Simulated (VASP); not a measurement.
# Si8O15 (a cell with a defect) in VASP: single point with PBE

Aim: the single point of Si8O15 (a cell with a defect) with PBE.

Everything below comes from runs of VASP 6.6.1. Logs are shortened: lines on timing, memory, paths and dates and some standing lists are left out, and cuts for length are marked.

## Step 1: The cell of the first run

The cell holds a defect, 23 atoms: a = 8.726 Å, b = 8.726 Å, c = 7.186 Å, α = 65.69°, β = 65.69°, γ = 48.63°.

## Step 2: Single point, PBE

Input file INCAR:

```
PREC = Accurate
ENCUT = 520
EDIFF = 1E-6
ISMEAR = -1
SIGMA = 0.01
LREAL = False
LASPH = True
NELM = 120
ALGO = Normal
ISIF = 2
LWAVE = False
LCHARG = False
GGA = PE
NELECT = 120.0
NBANDS = 78
GGA_COMPAT = False
```

Input file KPOINTS:

```
Automatic mesh
0
Gamma
  1 1 1
  0.25 0.25 0.25
```

Input file POSCAR:

```
Si8O15
1.0
    0.0000000000      5.0813926900      7.0944098900
    5.0813926900      0.0000000000      7.0944098900
    5.0813926900      5.0813926900      0.0000000000
Si O
8 15
Direct
    0.2427100893      0.2596230039      0.4585576853
    0.7653106513      0.7459934496      0.9354200253
    0.0642817203      0.6753020589      0.1393460678
    0.5819734727      0.1679976391      0.6165342654
    0.3848621917      0.9001154424      0.2859018844
    0.9399096801      0.3179695502      0.8751657284
   -0.0093181176      0.0063500113      0.2981258746
    0.5048608457      0.4313002835      0.8807929369
    0.1084657957      0.2115548765      0.6769979155
    0.5916239623      0.7406296696      0.1515615888
    0.4800677188      0.3361355709      0.7609091936
    0.9693928044      0.8546219605      0.2546133983
    0.4115074045      0.2699341884      0.4845288650
    0.9169111838      0.7637393114      0.9861284969
    0.2064599682      0.8682080275      0.3899256966
    0.7215646427      0.3586062615      0.8863522384
    0.0288121105      0.1561716892      0.0857550163
    0.3786864159      0.0626771244      0.3377324594
    0.8920411026      0.5375702499      0.8505655798
    0.3013757483      0.6087991075      0.9986986638
    0.7916720420      0.1431636034      0.4647700635
    0.0937427755      0.4678943649      0.3048996870
    0.6259913591      0.9521695333      0.7730805653
```

Potentials or basis: VASP PAW PBE potentials, release 64 (Si, O).

On the command line:

```bash
$ cat potpaw_PBE.64/Si/POTCAR potpaw_PBE.64/O/POTCAR > POTCAR
$ mpirun -np 1 vasp_std > vasp.out
```

OUTCAR:

```text
PREC = Accurate
   ENCUT = 520
   EDIFF = 1E-6
   ISMEAR = -1
   LREAL = False
   LASPH = True
   NELM = 120
   ISIF = 2
   GGA = PE
   NELECT = 120.0

 ion  position               nearest neighbor table
   1  0.243  0.260  0.459-   9 1.61  22 1.62  13 1.62  18 1.67   6 3.03   3 3.08   4 3.10   5 3.12

   2  0.765  0.746  0.935-  19 1.61  14 1.62  23 1.62  10 1.68   5 3.03   3 3.10   4 3.11   6 3.12

   3  0.064  0.675  0.139-  12 1.62  14 1.62  22 1.62  20 1.68   8 3.05   1 3.08   2 3.10   7 3.12

   4  0.582  0.168  0.617-  21 1.62  23 1.62  13 1.62  11 1.67   7 3.04   1 3.10   2 3.11   8 3.14

   5  0.385  0.900  0.286-  18 1.57  10 1.57  15 1.58   7 2.88   2 3.03   1 3.12
   6  0.940  0.318  0.875-  19 1.61   9 1.62  17 1.63  16 1.66   1 3.03   7 3.09   2 3.12
   7  0.991  0.006  0.298-  12 1.61  21 1.61  17 1.63  15 1.67   5 2.88   4 3.04   6 3.09   3 3.12

   8  0.505  0.431  0.881-  16 1.56  11 1.57  20 1.57   3 3.05   4 3.14
   9  0.108  0.212  0.677-   1 1.61   6 1.62
  10  0.592  0.741  0.152-   5 1.57   2 1.68
  11  0.480  0.336  0.761-   8 1.57   4 1.67
  12  0.969  0.855  0.255-   7 1.61   3 1.62
  13  0.412  0.270  0.485-   4 1.62   1 1.62
  14  0.917  0.764  0.986-   3 1.62   2 1.62
  15  0.206  0.868  0.390-   5 1.58   7 1.67
  16  0.722  0.359  0.886-   8 1.56   6 1.66
  17  0.029  0.156  0.086-   6 1.63   7 1.63
  18  0.379  0.063  0.338-   5 1.57   1 1.67
  19  0.892  0.538  0.851-   6 1.61   2 1.61
  20  0.301  0.609  0.999-   8 1.57   3 1.68
  21  0.792  0.143  0.465-   7 1.61   4 1.62
  22  0.094  0.468  0.305-   1 1.62   3 1.62
  23  0.626  0.952  0.773-   4 1.62   2 1.62

  LATTYP: Found a body centered tetragonal cell.
 ALAT       =     7.1861744579
 C/A-ratio  =     1.9744608015

  Lattice vectors:

 A1 = (  -5.0813926900,   0.0000000000,   7.0944098900)
 A2 = (   5.0813926900,   0.0000000000,   7.0944098900)
 A3 = (   0.0000000000,   5.0813926900,  -7.0944098900)

Analysis of symmetry for initial positions (statically):
=====================================================================
 Subroutine PRICEL returns:
 Original cell was already a primitive cell.

 Routine SETGRP: Setting up the symmetry group for a
 body centered tetragonal supercell.

 Subroutine GETGRP returns: Found  1 space group operations
 (whereof  1 operations were pure point group operations)
 out of a pool of 16 trial point group operations.

The static configuration has the point symmetry C_1 .

Analysis of symmetry for dynamics (positions and initial velocities):
=====================================================================
 Subroutine PRICEL returns:
 Original cell was already a primitive cell.

 Routine SETGRP: Setting up the symmetry group for a
 body centered tetragonal supercell.

 Subroutine GETGRP returns: Found  1 space group operations
 (whereof  1 operations were pure point group operations)
 out of a pool of 16 trial point group operations.

The dynamic configuration has the point symmetry C_1 .

 Subroutine INISYM returns: Found  1 space group operations
 (whereof  1 operations are pure point group operations),
 and found     1 'primitive' translations

----------------------------------------------------------------------------------------

                                     Primitive cell

  volume of cell :     366.3632

  direct lattice vectors                    reciprocal lattice vectors
     0.000000000  5.081392690  7.094409890    -0.098398221  0.098398221  0.070478025
     5.081392690  0.000000000  7.094409890     0.098398221 -0.098398221  0.070478025
     5.081392690  5.081392690  0.000000000     0.098398221  0.098398221 -0.070478025

  length of vectors
     8.726465685  8.726465685  7.186174458     0.155985806  0.155985806  0.155985806

  position of ions in fractional coordinates (direct lattice)
     0.242710089  0.259623004  0.458557685
     0.765310651  0.745993450  0.935420025
     0.064281720  0.675302059  0.139346068
     0.581973473  0.167997639  0.616534265
     0.384862192  0.900115442  0.285901884
     0.939909680  0.317969550  0.875165728
[... 15 lines left out ...]
     0.093742775  0.467894365  0.304899687
     0.625991359  0.952169533  0.773080565

  ion indices of the primitive-cell ions
   primitive index   ion index
                 1           1
                 2           2
                 3           3
                 4           4
                 5           5
                 6           6
[... 15 lines left out ...]
                22          22
                23          23

----------------------------------------------------------------------------------------

 KPOINTS: Automatic mesh

Automatic generation of k-mesh.
 Grid dimensions read from file:
 generate k-points for:    1    1    1

 Generating k-lattice:

  Cartesian coordinates                     Fractional coordinates (reciprocal lattice)
    -0.098398221  0.098398221  0.070478025     1.000000000  0.000000000  0.000000000
     0.098398221 -0.098398221  0.070478025     0.000000000  1.000000000  0.000000000
     0.098398221  0.098398221 -0.070478025    -0.000000000 -0.000000000  1.000000000

  Length of vectors
     0.155985806  0.155985806  0.155985806

  Shift w.r.t. Gamma in fractional coordinates (k-lattice)
     0.250000000  0.250000000  0.250000000

 Subroutine IBZKPT returns following result:
 ===========================================

 Found      4 irreducible k-points:

 Following reciprocal coordinates:
            Coordinates               Weight
  0.250000  0.250000  0.250000      2.000000
  0.250000 -0.000000  0.000000      2.000000
 -0.000000 -0.000000 -0.250000      2.000000
 -0.000000  0.250000  0.000000      2.000000
   k-points           NKPTS =      4   k-points in BZ     NKDIM =      4   number of bands    NBANDS=     78
   number of dos      NEDOS =    301   number of ions     NIONS =     23
   total plane-waves  NPLWV = 264600
   dimension x,y,z NGX =    70 NGY =   70 NGZ =   54
   dimension x,y,z NGXF=   140 NGYF=  140 NGZF=  108
   ions per type =               8  15
   NGX,Y,Z   is equivalent  to a cutoff of  13.34, 13.34, 12.49 a.u.
   NGXF,Y,Z  is equivalent  to a cutoff of  26.67, 26.67, 24.98 a.u.
 SYSTEM =  unknown system
   PREC   = accura    normal or accurate (medium, high low for compatibility)
   ISTART =      0    job   : 0-new  1-cont  2-samecut
   ICHARG =      2    charge: 1-file 2-atom 10-const
   ISPIN  =      1    spin polarized calculation?
   LNONCOLLINEAR =      F non collinear calculations
   LSORBIT =      F    spin-orbit coupling
   LASPH  =      T    aspherical Exc in radial PAW
   ENCUT  =  520.0 eV  38.22 Ry    6.18 a.u.  16.23 16.23 13.36*2*pi/ulx,y,z
   NELM   =    120;   NELMIN=  2; NELMDL= -5     # of ELM steps
   EDIFF  = 0.1E-05   stopping-criterion for ELM
   LREAL  =      F    real-space projection
   EDIFFG = 0.1E-04   stopping-criterion for IOM
   NSW    =      0    number of steps for IOM
   IBRION =     -1    ionic relax: 0-MD 1-quasi-New 2-CG
   NFREE  =      0    steps in history (QN), initial steepest desc. (CG)
   ISIF   =      2    stress and relaxation
   ISYM   =      2    0-nonsym 1-usesym 2-fastsym
   POTIM  = 0.5000    time-step for ionic-motion
   TEBEG  =    0.0;   TEEND  =   0.0 temperature during run
   PSTRESS=    0.0 pullay stress
   NELECT =     120.0000    total number of electrons
   NUPDOWN=      -1.0000    fix difference up-down
   EMIN   =  10.00;   EMAX   =-10.00  energy-range for DOS
   EFERMI =   0.00;   METHOD = LEGACY
   ISMEAR =    -1;   SIGMA  =   0.01  broadening in eV -4-tet -1-fermi 0-gaus
   EFERMI_NEDOS =   21; number of points for ismear=-14 and -15
   IALGO  =     38    algorithm
   IMIX   =      4    mixing-type and parameters
     AMIX     =   0.40;   BMIX     =  1.00
     AMIX_MAG =   1.60;   BMIX_MAG =  1.00
  volume/ion in A,a.u.               =      15.93       107.49
  Fermi-wavevector in a.u.,A,eV,Ry     =   1.128491  2.132538 17.326900  1.273491
  Thomas-Fermi vector in A             =   2.265181
   LORBIT       =      0    0 simple, 1 ext, 2 COOP (PROOUT), +10 PAW based schemes
   GGA     = PE    functional components
   LHFCALC =     F    Hartree Fock is set to
   AEXX    =    0.0000 exact exchange contribution
   IVDW    =     0    specifies the selected vdW correction
   LEPSILON=     F    determine dielectric tensor
   LRPA    =     F    only Hartree local field effects (RPA)
 non-spin polarized calculation
  energy-cutoff  :      520.00
  volume of cell :      366.36
 maximum number of plane-waves:      9873
 NGX is ok and might be reduce to    70
   NGX = 33   NGY = 33   NGZ = 27

 number of electron     119.9999992 magnetization

 Free energy of the ion-electron system (eV)
  ---------------------------------------------------
  ext. energy  EPLUGINS =         0.00000000
  ---------------------------------------------------
  free energy    TOTEN  =      -182.02044312 eV

  energy without entropy =     -182.02044312  energy(sigma->0) =     -182.02044312

 E-fermi :  -0.3352     XC(G=0):  -7.8410

 val. band max:       -0.6540249635   @ k =   0.2500  -0.0000   0.0000
 cond. band min:       3.8092939714   @ k =   0.2500  -0.0000   0.0000
 fundamental gap:      4.4633189349
 Fermi energy:        -0.3351796783

 k-point     1 :       0.2500    0.2500    0.2500
  band No.  band energies     occupation
      1     -19.9006      2.00000
      2     -19.6582      2.00000
      3     -19.3128      2.00000
      4     -19.2103      2.00000
      5     -19.0531      2.00000
      6     -18.9378      2.00000
[... 64 lines left out ...]
     71       8.8431      0.00000
     72       8.9603      0.00000

 k-point     2 :       0.2500   -0.0000    0.0000
  band No.  band energies     occupation
      1     -19.9002      2.00000
      2     -19.6565      2.00000
      3     -19.3082      2.00000
      4     -19.2232      2.00000
      5     -19.0561      2.00000
      6     -18.9338      2.00000
[... 64 lines left out ...]
     71       8.8664      0.00000
     72       8.9525      0.00000

 k-point     3 :      -0.0000   -0.0000   -0.2500
  band No.  band energies     occupation
      1     -19.9169      2.00000
      2     -19.6369      2.00000
      3     -19.2708      2.00000
      4     -19.2285      2.00000
      5     -19.0217      2.00000
      6     -19.0002      2.00000
[... 64 lines left out ...]
     71       8.8604      0.00000
     72       9.0362      0.00000

 k-point     4 :      -0.0000    0.2500    0.0000
  band No.  band energies     occupation
      1     -19.9176      2.00000
      2     -19.6396      2.00000
      3     -19.2658      2.00000
      4     -19.2274      2.00000
      5     -19.0203      2.00000
      6     -18.9945      2.00000
[... 64 lines left out ...]
     71       8.8879      0.00000
     72       9.0064      0.00000
 [bands above 72 left out]

------------------------ aborting loop because EDIFF is reached ----------------------------------------

  FORCE on cell =-STRESS in cart. coord.  units (eV):
  Direction    XX          YY          ZZ          XY          YZ          ZX
  --------------------------------------------------------------------------------------
  -------------------------------------------------------------------------------------
  Total      -12.5392522    -14.1429446    -11.6257240     -0.0068786     -1.4431402     -1.2461405
  in kB      -54.8365886    -61.8498476    -50.8415520     -0.0300815     -6.3111329     -5.4496148
  external PRESSURE =     -55.8426628 kB  Pullay stress =       0.0000000 kB

 VOLUME and BASIS-vectors are now :
 -----------------------------------------------------------------------------
  energy-cutoff  :      520.00
  volume of cell :      366.36
      direct lattice vectors                 reciprocal lattice vectors
     0.000000000  5.081392690  7.094409890    -0.098398221  0.098398221  0.070478025
     5.081392690  0.000000000  7.094409890     0.098398221 -0.098398221  0.070478025
     5.081392690  5.081392690  0.000000000     0.098398221  0.098398221 -0.070478025

 POSITION                                       TOTAL-FORCE (eV/Angst)
 -----------------------------------------------------------------------------------
      3.64936      3.56342      3.56376        -0.032160      0.010130      0.005998
      8.54392      8.64208     10.72181        -0.021818     -0.000914     -0.007725
      4.13955      1.03471      5.24691         0.017455     -0.028737      0.021469
      3.98651      6.09009      5.32060         0.052398     -0.034347      0.007472
      6.02662      3.40842      9.11616        -0.018265      0.029187      0.013511
      6.06279      9.22311      8.92391        -0.007588     -0.018136     -0.015229
[... 15 lines left out ...]
      3.92687      2.02566      3.98448        -0.004566      0.015156      0.005965
      8.76667      7.10923     11.19612         0.008375      0.006984      0.006912
 -----------------------------------------------------------------------------------
    total drift:                               -0.000627     -0.000533      0.000101

  FREE ENERGIE OF THE ION-ELECTRON SYSTEM (eV)
  ---------------------------------------------------
  free  energy   TOTEN  =      -182.0204431218 eV

  energy  without entropy=     -182.0204431218  energy(sigma->0) =     -182.02044312
```

Wall time 4.3 min (1 thread of Intel Xeon 8481C, shared host); peak memory 0.6 GiB.

Results:

| Quantity | Value |
| --- | --- |
| Free energy | -182.0204 eV |
| Largest force | 0.063 eV/Å |

Forces in eV/Å, atoms in the order of the input:
```
Si  -0.032  0.010  0.006
Si  -0.022 -0.001 -0.008
Si   0.017 -0.029  0.021
Si   0.052 -0.034  0.007
Si  -0.018  0.029  0.014
Si  -0.008 -0.018 -0.015
Si   0.014  0.017 -0.022
Si  -0.006  0.007  0.017
O    0.001 -0.007  0.006
O   -0.039 -0.001  0.026
O   -0.043  0.003 -0.002
O    0.000 -0.002  0.020
O   -0.006 -0.005 -0.026
O    0.001  0.006 -0.016
O    0.014 -0.018 -0.044
O   -0.006  0.042  0.030
O    0.000  0.010 -0.004
O    0.045 -0.012  0.021
O    0.003 -0.002 -0.007
O    0.043 -0.015 -0.033
O   -0.014 -0.003 -0.003
O   -0.005  0.015  0.006
O    0.008  0.007  0.007
```

Caveat: the cell carries a net charge on a neutralising background, which shifts energy and pressure; the cell is charged against a uniform background, so pressure and absolute levels hang on convention.
